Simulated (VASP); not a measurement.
# MoS2 in VASP: settings compared

Aim: see how the results for MoS2 move with the level of theory and the settings. Levels: HSE06, r2SCAN. Tasks: single point.

All numbers are computed with VASP 6.6.1; they aren't measurements. Logs are shortened: lines on timing, memory, paths and dates and some standing lists are left out, and cuts for length are marked.

### 1 The cell of the first run

The cell holds a slab with vacuum, 3 atoms: a = 3.057 Å, b = 3.153 Å, c = 30.573 Å, α = 90.00°, β = 90.00°, γ = 119.00°.

### 2 Single point, HSE06 (uniaxial x strain -4.0%)

File POSCAR:

```
MoS2
1.0
    3.0565151163      0.0000000000      0.0000000000
   -1.5282575581      2.7573122269      0.0000000000
    0.0000000000      0.0000000000     30.5725179208
Mo S
1 2
Direct
    0.3346953272      0.6693906544      0.2943820337
    0.6659856697      0.3319713395      0.3458337713
    0.6659856697      0.3319713395      0.2429302961
```

File INCAR.step1:

```
SYSTEM = MoS2
PREC     = Accurate       ! precision mode
ENCUT    = 520            ! plane-wave cutoff, eV
EDIFF    = 1E-5           ! SCF threshold, eV
ISMEAR   = 0              ! smearing method
SIGMA    = 0.01           ! smearing width, eV
LREAL    = .FALSE.        ! projectors in reciprocal space
LASPH    = .TRUE.         ! aspherical terms in the spheres
NELM     = 100            ! most SCF steps
ALGO     = Normal         ! electronic algorithm
ISIF     = 2              ! what is computed and relaxed
LWAVE    = .TRUE.         ! write WAVECAR
LCHARG   = .FALSE.        ! write CHGCAR
LDIPOL   = .TRUE.       
IDIPOL   = 3            
DIPOL    = 0.5 0.5 0.294
GGA      = PE             ! functional
NBANDS   = 20             ! bands
```

File INCAR.step2:

```
SYSTEM = MoS2
PREC     = Accurate       ! precision mode
ENCUT    = 520            ! plane-wave cutoff, eV
EDIFF    = 1E-7           ! SCF threshold, eV
ISMEAR   = 0              ! smearing method
SIGMA    = 0.01           ! smearing width, eV
LREAL    = .FALSE.        ! projectors in reciprocal space
LASPH    = .TRUE.         ! aspherical terms in the spheres
NELM     = 100            ! most SCF steps
ALGO     = Normal         ! electronic algorithm
ISIF     = 2              ! what is computed and relaxed
LWAVE    = .FALSE.        ! write WAVECAR
LCHARG   = .FALSE.        ! write CHGCAR
LDIPOL   = .TRUE.       
IDIPOL   = 3            
DIPOL    = 0.5 0.5 0.294
GGA      = PE             ! functional
LHFCALC  = .TRUE.         ! exact exchange
HFSCREEN = 0.2079         ! screening, 1/A
PRECFOCK = Normal       
ISTART   = 1            
NBANDS   = 20             ! bands
```

File KPOINTS:

```
regular mesh
0
G
  6 6 1
  0 0 0
```

Potentials or basis: VASP PAW PBE potentials, release 64 (Mo_sv, S).

On the command line:

```bash
> cat potpaw_PBE.64/Mo_sv/POTCAR potpaw_PBE.64/S/POTCAR > POTCAR
> cp INCAR.step1 INCAR
> mpirun -np 1 vasp_std > vasp.out
> cp INCAR.step2 INCAR
> mpirun -np 1 vasp_std > vasp.out
```

OUTCAR:

```text
SYSTEM = MoS2
   PREC = Accurate
   ENCUT = 520
   EDIFF = 1E-7
   ISMEAR = 0
   LREAL = .FALSE.
   LASPH = .TRUE.
   NELM = 100
   ISIF = 2
   GGA = PE
   LHFCALC = .TRUE.
   HFSCREEN = 0.2079
   PRECFOCK = Normal
   ISTART = 1

 ion  position               nearest neighbor table
   1  0.335  0.669  0.294-   2 2.38   3 2.38   2 2.38   3 2.38   2 2.41   3 2.41
   2  0.666  0.332  0.346-   1 2.38   1 2.38   1 2.41
   3  0.666  0.332  0.243-   1 2.38   1 2.38   1 2.41

  LATTYP: Found a base centered orthorhombic cell.
 ALAT       =     3.0565151163
 B/A-ratio  =     1.8042195913
 C/A-ratio  =    10.0024101820

  Lattice vectors:

 A1 = (   1.5282575581,  -2.7573122269,   0.0000000000)
 A2 = (   1.5282575582,   2.7573122269,   0.0000000000)
 A3 = (   0.0000000000,   0.0000000000,  30.5725179208)

Analysis of symmetry for initial positions (statically):
=====================================================================
 Subroutine PRICEL returns:
 Original cell was already a primitive cell.

 Routine SETGRP: Setting up the symmetry group for a
 base centered orthorhombic supercell.

 Subroutine GETGRP returns: Found  4 space group operations
 (whereof  2 operations were pure point group operations)
 out of a pool of  8 trial point group operations.

The static configuration has the point symmetry C_1h.
 The point group associated with its full space group is C_2v.

Analysis of symmetry for dynamics (positions and initial velocities):
=====================================================================
 Subroutine PRICEL returns:
 Original cell was already a primitive cell.

 Routine SETGRP: Setting up the symmetry group for a
 base centered orthorhombic supercell.

 Subroutine GETGRP returns: Found  4 space group operations
 (whereof  2 operations were pure point group operations)
 out of a pool of  8 trial point group operations.

The dynamic configuration has the point symmetry C_1h.
 The point group associated with its full space group is C_2v.

 Subroutine INISYM returns: Found  4 space group operations
 (whereof  2 operations are pure point group operations),
 and found     1 'primitive' translations

----------------------------------------------------------------------------------------

                                     Primitive cell

  volume of cell :     257.6580

  direct lattice vectors                    reciprocal lattice vectors
     3.056515116  0.000000000  0.000000000     0.327169983  0.181336011  0.000000000
    -1.528257558  2.757312227  0.000000000     0.000000000  0.362672022  0.000000000
     0.000000000  0.000000000 30.572517921     0.000000000  0.000000000  0.032709115

  length of vectors
     3.056515116  3.152513581 30.572517921     0.374062758  0.362672022  0.032709115

  position of ions in fractional coordinates (direct lattice)
     0.334695327  0.669390654  0.294382034
     0.665985670  0.331971340  0.345833771
     0.665985670  0.331971340  0.242930296

  ion indices of the primitive-cell ions
   primitive index   ion index
                 1           1
                 2           2
                 3           3

----------------------------------------------------------------------------------------

 KPOINTS: regular mesh

Automatic generation of k-mesh.
 Grid dimensions read from file:
 generate k-points for:    6    6    1

 Generating k-lattice:

  Cartesian coordinates                     Fractional coordinates (reciprocal lattice)
     0.054528331  0.030222668  0.000000000     0.166666667 -0.000000000  0.000000000
     0.000000000  0.060445337  0.000000000     0.000000000  0.166666667  0.000000000
     0.000000000  0.000000000  0.032709115     0.000000000  0.000000000  1.000000000

  Length of vectors
     0.062343793  0.060445337  0.032709115

  Shift w.r.t. Gamma in fractional coordinates (k-lattice)
     0.000000000  0.000000000  0.000000000

 Subroutine IBZKPT returns following result:
 ===========================================

 Found     13 irreducible k-points:

 Following reciprocal coordinates:
            Coordinates               Weight
  0.000000  0.000000  0.000000      1.000000
  0.166667  0.000000  0.000000      4.000000
  0.333333 -0.000000  0.000000      4.000000
  0.500000  0.000000  0.000000      2.000000
  0.000000  0.166667  0.000000      2.000000
  0.166667  0.166667  0.000000      4.000000
  0.333333  0.166667  0.000000      4.000000
  0.500000  0.166667  0.000000      4.000000
 -0.333333  0.166667  0.000000      2.000000
  0.000000  0.333333  0.000000      2.000000
  0.166667  0.333333  0.000000      4.000000
  0.333333  0.333333  0.000000      2.000000
  0.000000  0.500000  0.000000      1.000000
   k-points           NKPTS =     13   k-points in BZ     NKDIM =     36   number of bands    NBANDS=     20
   number of dos      NEDOS =    301   number of ions     NIONS =      3
   total plane-waves  NPLWV = 138240
   dimension x,y,z NGX =    24 NGY =   24 NGZ =  240
   dimension x,y,z NGXF=    48 NGYF=   48 NGZF=  480
   ions per type =               1   2
   NGX,Y,Z   is equivalent  to a cutoff of  13.05, 12.66, 13.05 a.u.
   NGXF,Y,Z  is equivalent  to a cutoff of  26.11, 25.31, 26.10 a.u.
 SYSTEM =  MoS2
   PREC   = accura    normal or accurate (medium, high low for compatibility)
   ISTART =      1    job   : 0-new  1-cont  2-samecut
   ICHARG =      0    charge: 1-file 2-atom 10-const
   ISPIN  =      1    spin polarized calculation?
   LNONCOLLINEAR =      F non collinear calculations
   LSORBIT =      F    spin-orbit coupling
   LASPH  =      T    aspherical Exc in radial PAW
   ENCUT  =  520.0 eV  38.22 Ry    6.18 a.u.   5.68  5.86 56.84*2*pi/ulx,y,z
   NELM   =    100;   NELMIN=  2; NELMDL=  0     # of ELM steps
   EDIFF  = 0.1E-06   stopping-criterion for ELM
   LREAL  =      F    real-space projection
   EDIFFG = 0.1E-05   stopping-criterion for IOM
   NSW    =      0    number of steps for IOM
   IBRION =     -1    ionic relax: 0-MD 1-quasi-New 2-CG
   NFREE  =      0    steps in history (QN), initial steepest desc. (CG)
   ISIF   =      2    stress and relaxation
   ISYM   =      3    0-nonsym 1-usesym 2-fastsym
   POTIM  = 0.5000    time-step for ionic-motion
   TEBEG  =    0.0;   TEEND  =   0.0 temperature during run
   PSTRESS=    0.0 pullay stress
   NELECT =      26.0000    total number of electrons
   NUPDOWN=      -1.0000    fix difference up-down
   EMIN   =  10.00;   EMAX   =-10.00  energy-range for DOS
   EFERMI =   0.00;   METHOD = LEGACY
   ISMEAR =     0;   SIGMA  =   0.01  broadening in eV -4-tet -1-fermi 0-gaus
   EFERMI_NEDOS =   21; number of points for ismear=-14 and -15
   IALGO  =     38    algorithm
   IMIX   =      1    mixing-type and parameters
     AMIX     =   0.40;   BMIX     =  1.00
     AMIX_MAG =   1.60;   BMIX_MAG =  1.00
  volume/ion in A,a.u.               =      85.89       579.59
  Fermi-wavevector in a.u.,A,eV,Ry     =   0.762169  1.440291  7.903649  0.580902
  Thomas-Fermi vector in A             =   1.861571
   LORBIT       =      0    0 simple, 1 ext, 2 COOP (PROOUT), +10 PAW based schemes
   GGA     = PE    functional components
   LHFCALC =     T    Hartree Fock is set to
   PRECFOCK=normal    Normal, Fast or Accurate (Low or Medium for compatibility)
   ENCUT4O =  -1.0   cutoff for four orbital integrals eV
   NKREDX  =     1    reduce k-point grid by
   NKREDY  =     1    reduce k-point grid by
   NKREDZ  =     1    reduce k-point grid by
   AEXX    =    0.2500 exact exchange contribution
   HFSCREEN=    0.2079 screening length (either q_TF or 0.3 A-1)
   HFSCREENC=   0.2079 screening length for correlation (either q_TF or 0.3 A-1)
   ENCUTFOCK=  -1.0 apply spherical cutoff to Coloumb kernel
   IVDW    =     0    specifies the selected vdW correction
   LEPSILON=     F    determine dielectric tensor
   LRPA    =     F    only Hartree local field effects (RPA)
 non-spin polarized calculation
 Gauss-broadening in eV      SIGMA  =   0.01
  energy-cutoff  :      520.00
  volume of cell :      257.66
 maximum number of plane-waves:      7012
  NGX = 18; NGY = 18; NGZ =180

 number of electron      26.0000000 magnetization

 dipolmoment           0.000000      0.000000     -0.000000 electrons x Angstroem

 Free energy of the ion-electron system (eV)
  ---------------------------------------------------
  ext. energy  EPLUGINS =         0.00000000
  ---------------------------------------------------
  free energy    TOTEN  =       -26.13828238 eV

  energy without entropy =      -26.13828238  energy(sigma->0) =      -26.13828238

 E-fermi :  -3.5416     XC(G=0):  -2.1069

 val. band max:       -3.6157869229   @ k =   0.3333   0.3333   0.0000
 cond. band min:      -1.2158128952   @ k =   0.3333   0.3333   0.0000
 fundamental gap:      2.3999740277
 Fermi energy:        -3.5416366310

 k-point     1 :       0.0000    0.0000    0.0000
  band No.  band energies     occupation
      1     -68.4543      2.00000
      2     -41.2276      2.00000
      3     -40.9340      2.00000
      4     -40.8557      2.00000
      5     -19.5473      2.00000
      6     -18.0976      2.00000
[... 12 lines left out ...]
     19       2.4125      0.00000
     20       2.7652      0.00000

 k-point     2 :       0.1667    0.0000    0.0000
  band No.  band energies     occupation
      1     -68.4389      2.00000
      2     -41.1989      2.00000
      3     -41.0267      2.00000
      4     -40.9427      2.00000
      5     -19.0607      2.00000
      6     -17.8863      2.00000
[... 12 lines left out ...]
     19       2.9954      0.00000
     20       3.3541      0.00000
[... 212 lines left out ...]
      3     -41.2536      2.00000
      4     -41.1025      2.00000
      5     -16.9588      2.00000
      6     -16.9116      2.00000
[... 12 lines left out ...]
     19       4.9474      0.00000
     20       6.9233      0.00000

 k-point    13 :       0.0000    0.5000    0.0000
  band No.  band energies     occupation
      1     -68.4032      2.00000
      2     -41.4402      2.00000
      3     -41.1257      2.00000
      4     -40.9610      2.00000
      5     -17.3636      2.00000
      6     -17.2962      2.00000
[... 12 lines left out ...]
     19       5.3826      0.00000
     20       5.6922      0.00000

------------------------ aborting loop because EDIFF is reached ----------------------------------------

 vacuum level on the upper side and lower side of the slab       (xc-potential included)         0.001         0.001

  FORCE on cell =-STRESS in cart. coord.  units (eV):
  Direction    XX          YY          ZZ          XY          YZ          ZX
  --------------------------------------------------------------------------------------
  -------------------------------------------------------------------------------------
  Total        2.0373164     -0.6918351     -1.1553666     -0.0000000      0.0000000      0.0000000
  in kB       12.6685047     -4.3019909     -7.1843369     -0.0000000      0.0000000      0.0000000
  external PRESSURE =       0.3940590 kB  Pullay stress =       0.0000000 kB

 VOLUME and BASIS-vectors are now :
 -----------------------------------------------------------------------------
  energy-cutoff  :      520.00
  volume of cell :      257.66
      direct lattice vectors                 reciprocal lattice vectors
     3.056515116  0.000000000  0.000000000     0.327169983  0.181336011  0.000000000
    -1.528257558  2.757312227  0.000000000     0.000000000  0.362672022  0.000000000
     0.000000000  0.000000000 30.572517921     0.000000000  0.000000000  0.032709115

 POSITION                                       TOTAL-FORCE (eV/Angst)
 -----------------------------------------------------------------------------------
      0.00000      1.84572      9.00000        -0.000000     -0.029515     -0.000000
      1.52826      0.91535     10.57301         0.000000      0.014757     -0.357017
      1.52826      0.91535      7.42699         0.000000      0.014757      0.357017
 -----------------------------------------------------------------------------------
    total drift:                                0.000000      0.000163      0.000012

  FREE ENERGIE OF THE ION-ELECTRON SYSTEM (eV)
  ---------------------------------------------------
  free  energy   TOTEN  =       -26.1382823754 eV

  energy  without entropy=      -26.1382823754  energy(sigma->0) =      -26.13828238

 vacuum level on the upper side and lower side of the slab         2.636         2.636
```

Run time: 2.3 h. Hardware: 1 thread of Oxide Virtual Turin-like, shared host; peak memory 0.51 GiB.

What came out:

| Item | Value |
| --- | --- |
| Free energy | -26.1383 eV |
| Largest force | 0.357 eV/Å |
| Band gap on the k mesh | 2.40 eV |

Forces on the atoms (eV/Å):
```
Mo   0.000 -0.030  0.000
S    0.000  0.015 -0.357
S    0.000  0.015  0.357
```

Caveat: the cell differs from its parent crystal (uniaxial x strain -4.0%); the PAW data sets were made with another functional, which shifts forces and pressure a little.

### 3 Single point, r2SCAN, non-collinear spin, zero start, spin-orbit coupling

This run uses another cell than the first one.

File POSCAR:

```
MoS2
1.0
    3.1838699128      0.0000000000      0.0000000000
   -1.5919349564      2.7573122269      0.0000000000
    0.0000000000      0.0000000000     30.5725179208
Mo S
1 2
Direct
    0.3333333333      0.6666666667      0.2943820337
    0.6666666667      0.3333333333      0.3451609465
    0.6666666667      0.3333333333      0.2436031209
```

File INCAR.step1:

```
SYSTEM = MoS2
PREC = Accurate
ENCUT = 520
ISMEAR = 0
SIGMA = 0.01
LREAL = .FALSE.
LASPH = .TRUE.
NELM = 150
MAGMOM = 0 0 0 0 0 0 0 0 0
LSORBIT = .TRUE.
GGA_COMPAT = .FALSE.
LMAXMIX = 4
LDIPOL = .TRUE.
IDIPOL = 3
DIPOL = 0.5 0.5 0.294
NBANDS = 39
GGA = PE
ALGO = Normal
EDIFF = 1E-4
LWAVE = .TRUE.
LCHARG = .FALSE.
```

File INCAR.step2:

```
SYSTEM = MoS2
PREC = Accurate
ENCUT = 520
EDIFF = 1E-7
ISMEAR = 0
SIGMA = 0.01
LREAL = .FALSE.
LASPH = .TRUE.
NELM = 150
ALGO = Normal
ISIF = 2
LWAVE = .FALSE.
LCHARG = .TRUE.
MAGMOM = 0 0 0 0 0 0 0 0 0
LORBIT = 11
LSORBIT = .TRUE.
GGA_COMPAT = .FALSE.
LORBMOM = .TRUE.
LMAXMIX = 4
LDIPOL = .TRUE.
IDIPOL = 3
DIPOL = 0.5 0.5 0.294
METAGGA = R2SCAN
LMIXTAU = .TRUE.
LVHAR = .TRUE.
LVACPOTAV = .TRUE.
NBANDS = 39
ISTART = 1
```

File KPOINTS:

```
regular mesh
0
G
  12 12 1
  0 0 0
```

Potentials or basis: VASP PAW PBE potentials, release 64 (Mo_sv, S).

On the command line:

```bash
> cat potpaw_PBE.64/Mo_sv/POTCAR potpaw_PBE.64/S/POTCAR > POTCAR
> cp INCAR.step1 INCAR
> mpirun -np 1 vasp_ncl > vasp.out
> cp INCAR.step2 INCAR
> mpirun -np 1 vasp_ncl > vasp.out
```

It took 2.9 h on 1 thread of Oxide Virtual Turin-like, shared host; peak memory 1.4 GiB.

It converged, with:

```yaml
Free_energy: -45.0961 eV
Largest_force: 0.003 eV/Å
Net_moment: 0.00 μB per cell
Valence_electrons_inside_the_program's_atomic_spheres: Mo 12.41; S 3.72
Work_function_of_the_upper_face: 5.99 eV
Work_function_of_the_lower_face: 5.99 eV
```

Forces in eV/Å, atoms in the order of the input:
```
Mo   0.000  0.000  0.000
S    0.000  0.000  0.003
S    0.000  0.000 -0.003
```

Moments on the atoms (μB; x, y, z):
```
Mo  0.00 0.00 0.00
S   0.00 0.00 0.00
S   0.00 0.00 0.00
```

Caveat: the PAW data sets were made with another functional, which shifts forces and pressure a little.

### 4 Single point, HSE06 (uniaxial x strain -3.0%)

File POSCAR:

```
MoS2
1.0
    3.0883538154      0.0000000000      0.0000000000
   -1.5441769077      2.7573122269      0.0000000000
    0.0000000000      0.0000000000     30.5725179208
Mo S
1 2
Direct
    0.3343583087      0.6687166174      0.2943820337
    0.6661541790      0.3323083579      0.3456619631
    0.6661541790      0.3323083579      0.2431021043
```

File INCAR.step1:

```
PREC = Accurate
ENCUT = 520
EDIFF = 1E-5
ISMEAR = 0
SIGMA = 0.01
LREAL = F
LASPH = T
NELM = 100
ALGO = Normal
ISIF = 2
LWAVE = T
LCHARG = F
LDIPOL = T
IDIPOL = 3
DIPOL = 0.5 0.5 0.294
GGA = PE
NBANDS = 20
```

File INCAR.step2:

```
PREC = Accurate
ENCUT = 520
EDIFF = 1E-6
ISMEAR = 0
SIGMA = 0.01
LREAL = F
LASPH = T
NELM = 100
ALGO = Normal
ISIF = 2
LWAVE = F
LCHARG = F
LDIPOL = T
IDIPOL = 3
DIPOL = 0.5 0.5 0.294
GGA = PE
LHFCALC = T
HFSCREEN = 0.2079
PRECFOCK = Normal
ISTART = 1
NBANDS = 20
```

File KPOINTS:

```
Automatic mesh
0
Gamma
  6 6 1
```

On the command line:

```bash
> cat potpaw_PBE.64/Mo_sv/POTCAR potpaw_PBE.64/S/POTCAR > POTCAR
> cp INCAR.step1 INCAR
> mpirun -np 1 vasp_std > vasp.out
> cp INCAR.step2 INCAR
> mpirun -np 1 vasp_std > vasp.out
```

Run time: 2.3 h. Hardware: 1 thread of Oxide Virtual Turin-like, shared host; peak memory 0.51 GiB.

It converged, with:

```yaml
Free_energy: -26.1585 eV
Largest_force: 0.353 eV/Å
Band_gap_on_the_k_mesh: 2.33 eV
```

Forces in eV/Å, atoms in the order of the input:
```
Mo   0.000 -0.023  0.000
S    0.000  0.012 -0.353
S    0.000  0.012  0.353
```

Levels at points of the mesh, in eV from the valence-band top:
```csv
k point,band 10,band 11,band 12,band 13,band 14,band 15,band 16,band 17
"(0.00, 0.00, 0.00)",-2.28,-1.73,-1.51,-0.21,3.51,3.68,3.72,4.00
"(0.50, 0.00, 0.00)",-3.74,-2.33,-1.20,-0.79,3.04,3.65,4.76,5.30
"(0.00, 0.50, 0.00)",-3.36,-2.46,-0.98,-0.87,3.05,3.59,4.88,5.44
```

Caveat: the cell differs from its parent crystal (uniaxial x strain -3.0%); the PAW data sets were made with another functional, which shifts forces and pressure a little.

### 5 The runs side by side

```csv
level,spin,cell,k mesh,grid for exact exchange (PRECFOCK),share of exact exchange,screening parameter,gap on the mesh (eV),largest force (eV/Å)
HSE06,off,"a = 3.057, b = 3.153, c = 30.573 Å, angles 90.0, 90.0, 119.0°, 3 atoms, atomic positions A",6 × 6 × 1,Normal,0.25,0.2079 1/Å,2.40,0.36
r2SCAN,"non-collinear, zero start, SOC","a = 3.184, b = 3.184, c = 30.573 Å, angles 90.0, 90.0, 120.0°, 3 atoms, atomic positions B",12 × 12 × 1,-,-,-,-,-
HSE06,off,"a = 3.088, b = 3.160, c = 30.573 Å, angles 90.0, 90.0, 119.3°, 3 atoms, atomic positions C",6 × 6 × 1,Normal,0.25,0.2079 1/Å,2.33,0.35
```

Alike in all rows: task single point; potentials or basis VASP PAW PBE potentials, release 64 (Mo_sv, S); cutoff (eV) 520; smearing gaussian 0.01 eV.

Caveats: the PAW data sets were made with another functional, which shifts forces and pressure a little.

Absolute energies hang on the potentials; compare differences alone.
